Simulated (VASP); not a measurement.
Si16H6CO: single point with LDA

System: Si16H6CO, a slab with vacuum.

```xyz
24
Lattice="7.6792 0.0000 0.0000 3.8396 6.6504 0.0000 0.0000 0.0000 19.8688" Properties=species:S:1:pos:R:3 pbc="T T T"
H     1.9198    1.1084    1.0000
H     5.7594    1.1084    1.0000
H     3.8396    4.4336    1.0000
H     7.6792    4.4336    1.0000
H     1.9230    3.3301    7.9204
H     5.7542    3.4330    7.9069
Si    1.9198    1.1084    2.5000
Si    5.7594    1.1084    2.5000
Si    3.8396    4.4336    2.5000
Si    7.6792    4.4336    2.5000
Si    0.0010    2.2179    3.2725
Si    3.8384    2.2160    3.2720
Si    1.9180    5.5539    3.2669
Si    5.7607    5.5447    3.2654
Si    0.0007    2.2055    5.6459
Si    3.8396    2.2084    5.6491
Si    1.9220    5.5555    5.6806
Si    5.7572    5.5507    5.6649
Si   -0.0089    0.0013    6.3592
Si    3.8468   -0.0002    6.3538
Si    1.9193    3.3240    6.3803
Si    5.7601    3.3249    6.3803
C     6.4449    1.0656    7.7149
O     6.4313    1.1322    8.8482
```

```json
{"Program": "VASP 6.6.1", "Task": "single point", "Functional": "LDA", "Potentials or basis": "VASP PAW LDA potentials, release 64 (H, Si, C, O)", "Cutoff": "520 eV", "k mesh": "2 × 2 × 1", "Occupations": "fermi-dirac, width 0.05 eV", "Spin": "no spin polarisation", "Dipole correction": "no", "Further INCAR settings": "LREAL = Auto; ALGO = Normal; EDIFF = 1e-07; NBANDS = 58"}
```

```yaml
Largest_force: 3.329 eV/Å
Band_gap_on_the_k_mesh: 0.14 eV (least direct gap 0.16 eV)
```

Forces on the atoms (eV/Å):
```
H    0.000 -0.005 -0.073
H    0.001 -0.009 -0.059
H    0.013  0.032 -0.092
H   -0.004  0.052 -0.091
H   -0.010 -0.026 -0.496
H   -0.060  0.077 -0.461
Si  -0.015  0.037  0.361
Si  -0.006  0.118  0.401
Si  -0.011  0.005  0.366
Si   0.017 -0.051  0.377
Si   0.012  0.155  0.099
Si  -0.023  0.046  0.086
Si   0.021 -0.107  0.233
Si  -0.035  0.073  0.081
Si   0.198  0.235 -0.998
Si  -0.030  0.022 -0.396
Si  -0.223 -0.123 -0.769
Si   0.421 -0.183 -0.218
Si  -0.620  0.568 -0.023
Si   0.333  0.200 -0.311
Si   0.092 -0.016  0.514
Si  -0.091 -0.109  0.546
C   -0.004 -1.519 -2.365
O    0.024  0.528  3.287
```

Levels at points of the mesh, in eV from the valence-band top:
| k point | band 36 | band 37 | band 38 | band 39 | band 40 | band 41 | band 42 | band 43 | band 44 | band 45 |
| --- | --- | --- | --- | --- | --- | --- | --- | --- | --- | --- |
| (0.00, 0.00, 0.00) | -0.86 | -0.85 | -0.37 | -0.22 | -0.19 | 0.14 | 0.94 | 1.11 | 1.30 | 1.73 |
| (0.50, 0.00, 0.00) | -1.78 | -1.36 | -1.04 | -0.98 | -0.05 | 0.29 | 1.42 | 1.87 | 2.09 | 2.35 |
| (0.50, 0.50, 0.00) | -1.78 | -1.55 | -1.00 | -0.98 | 0.00 | 0.16 | 1.58 | 1.80 | 2.10 | 2.39 |
| (0.00, 0.50, 0.00) | -1.76 | -1.44 | -0.99 | -0.92 | -0.10 | 0.35 | 1.65 | 1.67 | 1.97 | 2.19 |

Wall time 6.9 min on 1 thread of Intel(R) Xeon(R) 6975P-C (Granite Rapids), on a shared host, peak memory 0.79 GiB.

Caveat: the k points lie up to 0.47 Å⁻¹ apart; there is no dipole correction, which matters where the two faces differ.
